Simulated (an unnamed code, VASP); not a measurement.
## Two plane-wave programs on Ta2SiOF2

The input INCAR:

```
  PREC = Accurate
  ENCUT = 600
  EDIFF = 1E-6
  ISMEAR = 0
  SIGMA = 0.1
  LREAL = False
  LASPH = True
  NELM = 80
  ALGO = Fast
  ISIF = 3
  LWAVE = False
  LCHARG = False
  GGA = PE
  IBRION = 2
  NSW = 90
  EDIFFG = -0.04
```

KPOINTS

```
regular mesh
0
Gamma
  4 4 4
```

POSCAR

```
Ta2SiOF2
1.0
    2.4406671900     -4.0632417900      0.0000000000
    2.4406671900      4.0632417900      0.0000000000
    0.0000000000      0.0000000000      3.9317458000
Ta Si O F
2 1 1 2
Direct
    0.5000000000      0.0000000000      0.5000000000
    0.0000000000      0.5000000000      0.5000000000
    0.5000000000      0.5000000000      0.5000000000
    0.0000000000      0.0000000000      0.0000000000
    0.6641809900      0.3358190100      0.0000000000
    0.3358190100      0.6641809900      0.0000000000
```

Input for the unnamed code:

```yaml
crystal:
  lattice:
    - [2.44066719, -4.06324179, 0.0]
    - [2.44066719, 4.06324179, 0.0]
    - [0.0, 0.0, 3.9317458]
  atoms:
    - { symbol: Ta, position: [0.5, 0.0, 0.5] }
    - { symbol: Ta, position: [0.0, 0.5, 0.5] }
    - { symbol: Si, position: [0.5, 0.5, 0.5] }
    - { symbol: O, position: [0.0, 0.0, 0.0] }
    - { symbol: F, position: [0.66418099, 0.33581901, 0.0] }
    - { symbol: F, position: [0.33581901, 0.66418099, 0.0] }
basis:
  ecutwfc: 420
kpoints:
  mp_grid: { grid: [4, 4, 4] }
hamiltonian:
  xc: pbe
scf:
  occupations: { method: gaussian, width: 0.1 }
  lower_state_search: "off"
output:
  forces: true
  stress: true
  eigenvalues: true
relax:
  adjacent_minimum: "off"
  f_tol: 0.04
  max_steps: 70
  cell: { stress_tol: 0.4 }
```

Change from the starting cell: species swapped into the CeAlCu2Ni2 type (Cmmm, No. 65).

Alike in both runs: task relaxation of cell and atoms; functional PBE; k mesh 4 × 4 × 4; occupations gaussian, width 0.1 eV; no spin polarisation.

```csv
,VASP,unnamed code
version,VASP 6.6.1,unnamed code
potentials or method,"VASP PAW PBE potentials, release 64 (Ta_pv, Si, O, F), cutoff 600 eV","scalar-relativistic, plane waves, PAW"
valence electrons in the cell,46,50
```

```csv
,VASP,unnamed code,unnamed code less VASP
"gap on the k mesh at the Fermi level, each at its own relaxed structure (eV)",none,none,-
relaxed volume (Å³/atom),14.97,14.99,+0.015
relaxed length of the cell vector where the two differ most in proportion (Å),5.216,5.228,+0.0120
```

A gap of «none» marks a metal or a gap that the smearing closes. VASP's potentials hold 46 valence electrons a cell and the unnamed code's 50, so a difference there can come from the potentials and not from the codes.

The k mesh is coarse, so the values compare programs but aren't converged. Spin-orbit coupling is off throughout. Noted on VASP's run: the volume moved by over 15 %.

Run times:

- unnamed code: 65 s of wall time on 1 thread of an AMD EPYC (Zen 3), started by `dft run input.yaml --threads 1 --pin off --max-ram 2560MiB --backend cpu --events-out ev --progress --plain --runs-dir out`.

Each time is that of a single run on a host shared with other jobs, which can slow it. The unnamed code's time covers its whole relaxation, of 10 steps. The unnamed code was a development build.
